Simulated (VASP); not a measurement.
# V (Im-3m) in VASP: single point with PBE+D3(BJ)

Aim: the single point of V with PBE+D3(BJ).

Everything below comes from runs of VASP 6.6.1. Logs are shortened: lines on timing, memory, paths and dates and some standing lists are left out, and cuts for length are marked.

### Step 1. The cell of the first run

It takes space group Im-3m (No. 229, cubic). The conventional cell has a = 2.982 Å, b = 2.982 Å, c = 2.982 Å, α = 90.00°, β = 90.00°, γ = 90.00°. Within 3.4 Å of V (site symmetry m-3m) lie 14 V at 2.58 to 2.98 Å.

### Step 2. Single point, PBE+D3(BJ), collinear spin, ferromagnetic start

File INCAR:

```
SYSTEM = V
PREC = Accurate
ENCUT = 500
EDIFF = 1E-6
ISMEAR = 0
SIGMA = 0.1
LREAL = .False.
LASPH = .True.
NELM = 200
ALGO = Normal
ISIF = 2
LWAVE = .False.
LCHARG = .True.
ISPIN = 2
MAGMOM = 2
LORBIT = 11
LMAXMIX = 4
GGA = PE
IVDW = 12
LELF = .True.
LVHAR = .True.
NBANDS = 16
GGA_COMPAT = .False.
```

File KPOINTS:

```
regular mesh
0
Gamma
  8 8 8
  0 0 0
```

File POSCAR:

```
V
1.0
   -1.4911995862      1.4911995862      1.4911995862
    1.4911995862     -1.4911995862      1.4911995862
    1.4911995862      1.4911995862     -1.4911995862
V
1
Direct
    0.0000000000      0.0000000000      0.0000000000
```

Potentials or basis: VASP PAW PBE potentials, release 64 (V_sv).

Run with:

```bash
cat potpaw_PBE.64/V_sv/POTCAR > POTCAR
mpirun -np 1 vasp_std > vasp.out
```

OUTCAR:

```text
SYSTEM = V
   PREC = Accurate
   ENCUT = 500
   EDIFF = 1E-6
   ISMEAR = 0
   LREAL = .False.
   LASPH = .True.
   NELM = 200
   ISIF = 2
   ISPIN = 2
   LORBIT = 11
   GGA = PE
   IVDW = 12
 IVDW          = 12

 ion  position               nearest neighbor table
   1  0.000  0.000  0.000-

  LATTYP: Found a body centered cubic cell.
 ALAT       =     2.9823991724

  Lattice vectors:

 A1 = (  -1.4911995862,   1.4911995862,   1.4911995862)
 A2 = (   1.4911995862,  -1.4911995862,   1.4911995862)
 A3 = (   1.4911995862,   1.4911995862,  -1.4911995862)

Analysis of symmetry for initial positions (statically):
=====================================================================
 Subroutine PRICEL returns:
 Original cell was already a primitive cell.

 Routine SETGRP: Setting up the symmetry group for a
 body centered cubic supercell.

 Subroutine GETGRP returns: Found 48 space group operations
 (whereof 48 operations were pure point group operations)
 out of a pool of 48 trial point group operations.

The static configuration has the point symmetry O_h .

Analysis of symmetry for dynamics (positions and initial velocities):
=====================================================================
 Subroutine PRICEL returns:
 Original cell was already a primitive cell.

 Routine SETGRP: Setting up the symmetry group for a
 body centered cubic supercell.

 Subroutine GETGRP returns: Found 48 space group operations
 (whereof 48 operations were pure point group operations)
 out of a pool of 48 trial point group operations.

The dynamic configuration has the point symmetry O_h .

Analysis of structural, dynamic, and magnetic symmetry:
=====================================================================
 Subroutine PRICEL returns:
 Original cell was already a primitive cell.

 Routine SETGRP: Setting up the symmetry group for a
 body centered cubic supercell.

 Subroutine GETGRP returns: Found 48 space group operations
 (whereof 48 operations were pure point group operations)
 out of a pool of 48 trial point group operations.

The overall configuration has the point symmetry O_h .

 Subroutine INISYM returns: Found 48 space group operations
 (whereof 48 operations are pure point group operations),
 and found     1 'primitive' translations

----------------------------------------------------------------------------------------

                                     Primitive cell

  volume of cell :      13.2638

  direct lattice vectors                    reciprocal lattice vectors
    -1.491199586  1.491199586  1.491199586     0.000000000  0.335300522  0.335300522
     1.491199586 -1.491199586  1.491199586     0.335300522  0.000000000  0.335300522
     1.491199586  1.491199586 -1.491199586     0.335300522  0.335300522  0.000000000

  length of vectors
     2.582833448  2.582833448  2.582833448     0.474186546  0.474186546  0.474186546

  position of ions in fractional coordinates (direct lattice)
     0.000000000  0.000000000  0.000000000

  ion indices of the primitive-cell ions
   primitive index   ion index
                 1           1

----------------------------------------------------------------------------------------

 KPOINTS: regular mesh

Automatic generation of k-mesh.
 Grid dimensions read from file:
 generate k-points for:    8    8    8

 Generating k-lattice:

  Cartesian coordinates                     Fractional coordinates (reciprocal lattice)
     0.000000000  0.041912565  0.041912565     0.125000000  0.000000000  0.000000000
     0.041912565  0.000000000  0.041912565     0.000000000  0.125000000  0.000000000
     0.041912565  0.041912565  0.000000000     0.000000000  0.000000000  0.125000000

  Length of vectors
     0.059273318  0.059273318  0.059273318

  Shift w.r.t. Gamma in fractional coordinates (k-lattice)
     0.000000000  0.000000000  0.000000000

 Subroutine IBZKPT returns following result:
 ===========================================

 Found     29 irreducible k-points:

 Following reciprocal coordinates:
            Coordinates               Weight
  0.000000  0.000000  0.000000      1.000000
  0.125000  0.000000  0.000000     12.000000
  0.250000  0.000000  0.000000     12.000000
  0.375000  0.000000  0.000000     12.000000
  0.500000  0.000000  0.000000      6.000000
  0.125000  0.125000  0.000000     24.000000
[... 16 lines left out ...]
 -0.250000  0.250000  0.250000      6.000000
 -0.375000  0.375000  0.250000     24.000000
 [... further k-points ...]
   k-points           NKPTS =     29   k-points in BZ     NKDIM =     29   number of bands    NBANDS=     16
   number of dos      NEDOS =    301   number of ions     NIONS =      1
   total plane-waves  NPLWV =   8000
   dimension x,y,z NGX =    20 NGY =   20 NGZ =   20
   dimension x,y,z NGXF=    40 NGYF=   40 NGZF=   40
   ions per type =               1
   NGX,Y,Z   is equivalent  to a cutoff of  12.87, 12.87, 12.87 a.u.
   NGXF,Y,Z  is equivalent  to a cutoff of  25.75, 25.75, 25.75 a.u.
 SYSTEM =  V
   PREC   = accura    normal or accurate (medium, high low for compatibility)
   ISTART =      0    job   : 0-new  1-cont  2-samecut
   ICHARG =      2    charge: 1-file 2-atom 10-const
   ISPIN  =      2    spin polarized calculation?
   LNONCOLLINEAR =      F non collinear calculations
   LSORBIT =      F    spin-orbit coupling
   LASPH  =      T    aspherical Exc in radial PAW
   ENCUT  =  500.0 eV  36.75 Ry    6.06 a.u.   4.71  4.71  4.71*2*pi/ulx,y,z
   NELM   =    200;   NELMIN=  2; NELMDL= -5     # of ELM steps
   EDIFF  = 0.1E-05   stopping-criterion for ELM
   LREAL  =      F    real-space projection
   EDIFFG = 0.1E-04   stopping-criterion for IOM
   NSW    =      0    number of steps for IOM
   IBRION =     -1    ionic relax: 0-MD 1-quasi-New 2-CG
   NFREE  =      0    steps in history (QN), initial steepest desc. (CG)
   ISIF   =      2    stress and relaxation
   ISYM   =      2    0-nonsym 1-usesym 2-fastsym
   POTIM  = 0.5000    time-step for ionic-motion
   TEBEG  =    0.0;   TEEND  =   0.0 temperature during run
   PSTRESS=    0.0 pullay stress
   NELECT =      13.0000    total number of electrons
   NUPDOWN=      -1.0000    fix difference up-down
   EMIN   =  10.00;   EMAX   =-10.00  energy-range for DOS
   EFERMI =   0.00;   METHOD = LEGACY
   ISMEAR =     0;   SIGMA  =   0.10  broadening in eV -4-tet -1-fermi 0-gaus
   EFERMI_NEDOS =   21; number of points for ismear=-14 and -15
   IALGO  =     38    algorithm
   IMIX   =      4    mixing-type and parameters
     AMIX     =   0.40;   BMIX     =  1.00
     AMIX_MAG =   1.60;   BMIX_MAG =  1.00
  volume/ion in A,a.u.               =      13.26        89.51
  Fermi-wavevector in a.u.,A,eV,Ry     =   1.626173  3.073022 35.979788  2.644440
  Thomas-Fermi vector in A             =   2.719176
   LORBIT       =     11    0 simple, 1 ext, 2 COOP (PROOUT), +10 PAW based schemes
   GGA     = PE    functional components
   LHFCALC =     F    Hartree Fock is set to
   AEXX    =    0.0000 exact exchange contribution
   IVDW    =    12    specifies the selected vdW correction
   LEPSILON=     F    determine dielectric tensor
   LRPA    =     F    only Hartree local field effects (RPA)
 spin polarized calculation
 Gauss-broadening in eV      SIGMA  =   0.10
  energy-cutoff  :      500.00
  volume of cell :       13.26
 maximum number of plane-waves:       370
   NGX =  9   NGY =  9   NGZ =  9

 number of electron      12.9999992 magnetization       0.0000150

 Free energy of the ion-electron system (eV)
  ---------------------------------------------------
  ext. energy  EPLUGINS =         0.00000000
  ---------------------------------------------------
  free energy    TOTEN  =        -9.00894239 eV

  energy without entropy =       -8.99971067  energy(sigma->0) =       -9.00432653

 E-fermi :   9.9234     XC(G=0): -12.9821

 val. band max:        9.9025843559   @ k =   0.2500   0.0000   0.0000
 cond. band min:       9.9344026603   @ k =  -0.2500   0.2500   0.1250
 fundamental gap:      0.0318183044
 Fermi energy:         9.9234144930

 spin component 1

 k-point     1 :       0.0000    0.0000    0.0000
  band No.  band energies     occupation
      1     -53.7542      1.00000
      2     -27.0316      1.00000
      3     -27.0316      1.00000
      4     -27.0316      1.00000
      5       3.2822      1.00000
      6      10.3474      0.00000
[... 8 lines left out ...]
     15      37.6944      0.00000
     16      42.0987      0.00000

 k-point     2 :       0.1250    0.0000    0.0000
  band No.  band energies     occupation
      1     -53.7239      1.00000
      2     -27.1760      1.00000
      3     -27.0756      1.00000
      4     -27.0328      1.00000
      5       3.9061      1.00000
      6      10.0860      0.01073
[... 8 lines left out ...]
     15      38.1651      0.00000
     16      38.3928      0.00000

 k-point     3 :       0.2500    0.0000    0.0000
  band No.  band energies     occupation
      1     -53.6498      1.00000
      2     -27.5157      1.00000
      3     -27.1805      1.00000
      4     -27.0355      1.00000
      5       5.4510      1.00000
      6       9.5028      1.00000
[... 8 lines left out ...]
     15      36.7387      0.00000
     16      37.4324      0.00000
[... 362 lines left out ...]
 k-point    23 :      -0.2500    0.2500    0.2500
  band No.  band energies     occupation
      1     -53.5614      1.00000
      2     -27.5351      1.00000
      3     -27.3439      1.00000
      4     -27.3439      1.00000
      5       6.9949      1.00000
      6       9.3349      1.00000
[... 8 lines left out ...]
     15      40.7362      0.00000
     16      40.7362      0.00000

 k-point    24 :      -0.3750    0.3750    0.2500
  band No.  band energies     occupation
      1     -53.4982      1.00000
      2     -27.7290      1.00000
      3     -27.4570      1.00000
      4     -27.3729      1.00000
      5       7.6667      1.00000
      6       8.4041      1.00000
[... 8 lines left out ...]
     15      39.9178      0.00000
     16      39.9536      0.00000

 [... further k-points ...]

 spin component 2

 k-point     1 :       0.0000    0.0000    0.0000
  band No.  band energies     occupation
      1     -53.7543      1.00000
      2     -27.0316      1.00000
      3     -27.0316      1.00000
      4     -27.0316      1.00000
      5       3.2823      1.00000
      6      10.3474      0.00000
[... 8 lines left out ...]
     15      37.6946      0.00000
     16      42.0987      0.00000

 k-point     2 :       0.1250    0.0000    0.0000
  band No.  band energies     occupation
      1     -53.7239      1.00000
      2     -27.1760      1.00000
      3     -27.0757      1.00000
      4     -27.0329      1.00000
      5       3.9062      1.00000
      6      10.0860      0.01075
[... 8 lines left out ...]
     15      38.1652      0.00000
     16      38.3928      0.00000

 k-point     3 :       0.2500    0.0000    0.0000
  band No.  band energies     occupation
      1     -53.6498      1.00000
      2     -27.5157      1.00000
      3     -27.1806      1.00000
      4     -27.0355      1.00000
      5       5.4511      1.00000
      6       9.5028      1.00000
[... 8 lines left out ...]
     15      36.7388      0.00000
     16      37.4326      0.00000
[... 362 lines left out ...]
 k-point    23 :      -0.2500    0.2500    0.2500
  band No.  band energies     occupation
      1     -53.5614      1.00000
      2     -27.5352      1.00000
      3     -27.3439      1.00000
      4     -27.3439      1.00000
      5       6.9950      1.00000
      6       9.3350      1.00000
[... 8 lines left out ...]
     15      40.7363      0.00000
     16      40.7363      0.00000

 k-point    24 :      -0.3750    0.3750    0.2500
  band No.  band energies     occupation
      1     -53.4982      1.00000
      2     -27.7291      1.00000
      3     -27.4570      1.00000
      4     -27.3729      1.00000
      5       7.6668      1.00000
      6       8.4041      1.00000
[... 8 lines left out ...]
     15      39.9179      0.00000
     16      39.9536      0.00000

 [... further k-points ...]

------------------------ aborting loop because EDIFF is reached ----------------------------------------

 Edisp (eV)   -0.69010

 E8    (eV) :    -0.3228

  FORCE on cell =-STRESS in cart. coord.  units (eV):
  Direction    XX          YY          ZZ          XY          YZ          ZX
  --------------------------------------------------------------------------------------
  -------------------------------------------------------------------------------------
  Total      -0.59284    -0.59284    -0.59284     0.00000    -0.00000     0.00000
  in kB     -71.61079   -71.61079   -71.61079     0.00000    -0.00000     0.00000
  external pressure =      -71.61 kB  Pullay stress =        0.00 kB

 VOLUME and BASIS-vectors are now :
 -----------------------------------------------------------------------------
  energy-cutoff  :      500.00
  volume of cell :       13.26
      direct lattice vectors                 reciprocal lattice vectors
    -1.491199586  1.491199586  1.491199586     0.000000000  0.335300522  0.335300522
     1.491199586 -1.491199586  1.491199586     0.335300522  0.000000000  0.335300522
     1.491199586  1.491199586 -1.491199586     0.335300522  0.335300522  0.000000000

 POSITION                                       TOTAL-FORCE (eV/Angst)
 -----------------------------------------------------------------------------------
      0.00000      0.00000      0.00000        -0.000000     -0.000000      0.000000
 -----------------------------------------------------------------------------------
    total drift:                                0.000000     -0.000000      0.000000

  FREE ENERGIE OF THE ION-ELECTRON SYSTEM (eV)
  ---------------------------------------------------
  free  energy   TOTEN  =        -9.6990433867 eV

  energy  without entropy=       -9.6898116653  energy(sigma->0) =       -9.69442753

 total charge

# of ion       s       p       d       tot
------------------------------------------
    1        2.346   6.217   3.124  11.688

 magnetization (x)

# of ion       s       p       d       tot
------------------------------------------
    1       -0.000   0.000  -0.000  -0.000
```

Wall time 14 s (1 thread of Intel Xeon 8481C, shared host); peak memory 0.14 GiB.

Results:

```
Free energy                                           : -9.6990 eV
Pressure                                              : -7.2 GPa
Net moment                                            : 0.00 μB per cell
Valence electrons inside the program's atomic spheres : V 11.69
Dispersion energy per atom                            : -0.690 eV
```

Levels at points of the mesh, in eV from the Fermi level:
Spin up:
```tsv
k point	band 2	band 3	band 4	band 5	band 6	band 7	band 8	band 9	band 10	band 11
(0.00, 0.00, 0.00)	-36.96	-36.96	-36.96	-6.64	0.42	0.42	0.42	2.48	2.48	20.58
(0.50, 0.00, 0.00)	-37.90	-37.25	-36.96	-3.23	-1.15	1.68	2.48	2.85	4.21	10.37
(0.50, 0.50, 0.50)	-37.60	-37.60	-37.60	-3.07	-3.07	3.81	3.81	3.81	10.33	10.33
```
Spin down:
| k point | band 4 | band 5 | band 6 | band 7 | band 8 | band 9 |
| --- | --- | --- | --- | --- | --- | --- |
| (0.00, 0.00, 0.00) | -36.96 | -6.64 | 0.42 | 0.42 | 0.42 | 2.48 |
| (0.50, 0.00, 0.00) | -36.96 | -3.23 | -1.15 | 1.68 | 2.48 | 2.85 |
| (0.50, 0.50, 0.50) | -37.60 | -3.07 | -3.07 | 3.81 | 3.81 | 3.81 |

Caveat: the k points lie up to 0.37 Å⁻¹ apart; the moments typed at the start vanished in this run.
